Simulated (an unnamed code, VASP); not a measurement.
Zr18HO36F in VASP and in the unnamed code

```
CELL_PARAMETERS angstrom
10.79752 0.00000 0.00000
5.39876 9.35093 0.00000
0.00000 0.00000 19.90807
ATOMIC_POSITIONS crystal
Zr 0.88889 0.22222 0.16248
Zr 0.22222 0.22222 0.16248
Zr 0.55556 0.22222 0.16248
Zr 0.88889 0.55556 0.16248
Zr 0.22222 0.55556 0.16248
Zr 0.55556 0.55556 0.16248
Zr 0.88889 0.88889 0.16248
Zr 0.22222 0.88889 0.16248
Zr 0.55556 0.88889 0.16248
Zr 0.99995 0.99930 0.30532
Zr 0.33309 0.99976 0.30530
Zr 0.66672 0.00038 0.30506
Zr 0.00065 0.33368 0.30526
Zr 0.33370 0.33341 0.30506
Zr 0.66792 0.33460 0.30673
Zr 0.99975 0.66644 0.30507
Zr 0.33261 0.66663 0.30532
Zr 0.66700 0.66732 0.30526
O 0.11079 0.44412 0.34509
O 0.44039 0.44466 0.34520
O 0.77999 0.44666 0.34318
O 0.11126 0.77792 0.34530
O 0.44429 0.77822 0.34486
O 0.77746 0.77745 0.34509
O 0.11155 0.11095 0.34486
O 0.44499 0.11165 0.34557
O 0.77801 0.10705 0.34520
O 0.00000 0.00000 0.19938
O 0.33333 0.00000 0.19938
O 0.66667 0.00000 0.19938
O 0.00000 0.33333 0.19938
O 0.33333 0.33333 0.19938
O 0.66667 0.33333 0.19938
O 0.00000 0.66667 0.19938
O 0.33333 0.66667 0.19938
O 0.66667 0.66667 0.19938
O 0.88794 0.22176 0.26864
O 0.22275 0.22187 0.26781
O 0.55614 0.22281 0.26820
O 0.88974 0.55641 0.26742
O 0.22123 0.55616 0.26771
O 0.55509 0.55461 0.26864
O 0.88949 0.88789 0.26771
O 0.22206 0.88873 0.26795
O 0.55520 0.88942 0.26781
O 0.77778 0.77778 0.12558
O 0.11111 0.77778 0.12558
O 0.44444 0.77778 0.12558
O 0.77778 0.11111 0.12558
O 0.11111 0.11111 0.12558
O 0.44444 0.11111 0.12558
O 0.77778 0.44444 0.12558
O 0.11111 0.44444 0.12558
O 0.44444 0.44444 0.12558
F 0.67039 0.33705 0.43884
H 0.62144 0.28811 0.44905
```

Alike in both runs: task single point; functional PBEsol; k mesh 1 × 1 × 1; occupations gaussian, width 0.03 eV; no spin polarisation.

```csv
,VASP,unnamed code
version,VASP 6.6.1,unnamed code
potentials or method,"VASP PAW PBE potentials, release 64 (Zr_sv, O, F, H)","scalar-relativistic, plane waves, PAW"
plane-wave cutoff (eV),520,420
valence electrons in the cell,440,440
```

|  | VASP | unnamed code | unnamed code less VASP |
| --- | --- | --- | --- |
| rms of the force components (eV/Å) | 0.157 | 0.161 | +0.0042 |

VASP's potentials were made for PBE, not for PBEsol. Atom by atom the forces differ by 0.038 eV/Å (rms over components). The functional is the same, so the differences come from potentials, cutoffs and numerics. The unnamed code's warnings: near symmetry operation missed by atoms.

The k mesh is coarse, so the values compare programs but aren't converged.

Cost of the runs:

|  | VASP | unnamed code |
| --- | --- | --- |
| wall time | not given | 2.3 s |
| run on | 1 core | 4 threads |
| processor | Intel Xeon Platinum 8259CL (Skylake/Cascade Lake) | AMD EPYC 7R13 (Zen 3) |
| GPUs | none | 1 NVIDIA H100 GPU |
| launch command | `mpirun -np 1 vasp_gam > vasp.out` | not recorded |

Each time is that of a single run on a shared host, so it is rough. A run may also have computed things that aren't shown. The unnamed code was a development build.
